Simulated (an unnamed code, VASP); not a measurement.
# Two plane-wave programs on Te2Mo

POSCAR

```
Te2Mo
1.0
    3.5613615028      0.0000000000      0.0000000000
   -1.7806807514      3.0842295335      0.0000000000
    0.0000000000      0.0000000000     31.5341825584
Mo Te
1 2
Direct
    0.3333333333      0.6666666667      0.2854045759
    0.6666666667      0.3333333333      0.3421377286
    0.6666666667      0.3333333333      0.2286714232
```

File INCAR.step1:

```
SYSTEM = Te2Mo
PREC = Accurate
ENCUT = 520
EDIFF = 1E-5
ISMEAR = 0
SIGMA = 0.01
LREAL = .FALSE.
LASPH = .TRUE.
NELM = 80
ALGO = Normal
ISIF = 2
LWAVE = .TRUE.
LDIPOL = .TRUE.
IDIPOL = 3
DIPOL = 0.5 0.5 0.285
GGA = PE
NBANDS = 20
```

File INCAR.step2:

```
SYSTEM = Te2Mo
PREC = Accurate
ENCUT = 520
EDIFF = 1E-7
ISMEAR = 0
SIGMA = 0.01
LREAL = .FALSE.
LASPH = .TRUE.
NELM = 80
ALGO = Normal
ISIF = 2
LWAVE = .FALSE.
LCHARG = .TRUE.
LDIPOL = .TRUE.
IDIPOL = 3
DIPOL = 0.5 0.5 0.285
GGA = PE
LHFCALC = .TRUE.
AEXX = 0.25
PRECFOCK = Normal
LELF = .TRUE.
LVHAR = .TRUE.
LVACPOTAV = .TRUE.
ISTART = 1
NBANDS = 20
```

Contents of KPOINTS:

```
Automatic mesh
0
G
  6 6 1
  0 0 0
```

Input for the unnamed code:

```yaml
crystal:
  lattice:
    - [3.5613615028, 0.0, 0.0]
    - [-1.7806807514, 3.0842295335, 0.0]
    - [0.0, 0.0, 31.5341825584]
  atoms:
    - { symbol: Mo, position: [0.3333333333, 0.6666666667, 0.2854045759] }
    - { symbol: Te, position: [0.6666666667, 0.3333333333, 0.3421377286] }
    - { symbol: Te, position: [0.6666666667, 0.3333333333, 0.2286714232] }
  periodic: [true, true, false]
kpoints:
  mp_grid: { grid: [6, 6, 1] }
  band_path:
    path: [[0.0, 0.0, 0.0], [0.5, 0.0, 0.0], [0.3333333333, 0.3333333333, 0.0]]
    npoints: 1
hamiltonian:
  xc: pbe0
scf:
  occupations: { method: fixed }
  n_extra_bands: 4
output:
  forces: true
  stress: true
  eigenvalues: true
```

Alike in both runs: task single point; functional PBE0; k mesh 6 × 6 × 1; no spin polarisation.

|  | VASP | unnamed code |
| --- | --- | --- |
| version | VASP 6.6.1 | unnamed code |
| potentials or method | VASP PAW PBE potentials, release 64 (Mo_sv, Te) | plane waves, PAW |
| plane-wave cutoff (eV) | 520 | 420 |
| occupations | gaussian, width 0.01 eV | fixed |
| valence electrons in the cell | 26 | 46 |

|  | VASP | unnamed code | unnamed code less VASP |
| --- | --- | --- | --- |
| gap on the k mesh at the Fermi level (eV) | 2.13 | 2.10 | -0.026 |
| rms of the force components (eV/Å) | 0.143 | 0.132 | -0.0110 |

Atom by atom the forces differ by 0.011 eV/Å (rms over components). VASP's potentials hold 26 valence electrons a cell and the unnamed code's 46, so a difference there can come from the potentials and not from the codes. The unnamed code's warnings: stress exchange threshold loose, stress scf threshold loose.

Spin-orbit coupling is off throughout.

Time and hardware:

- unnamed code: 101 s of wall time on 4 threads of an Arm Neoverse V1, started by `dft run input.yaml --threads 4 --pin off --max-ram 7372MiB --backend cpu --events-out ev --progress --plain --runs-dir out`.

Each time is that of a single run on a shared host, so it is rough. A run may also have computed things that aren't shown. The unnamed code was a development build. These times show the scale of the cost.
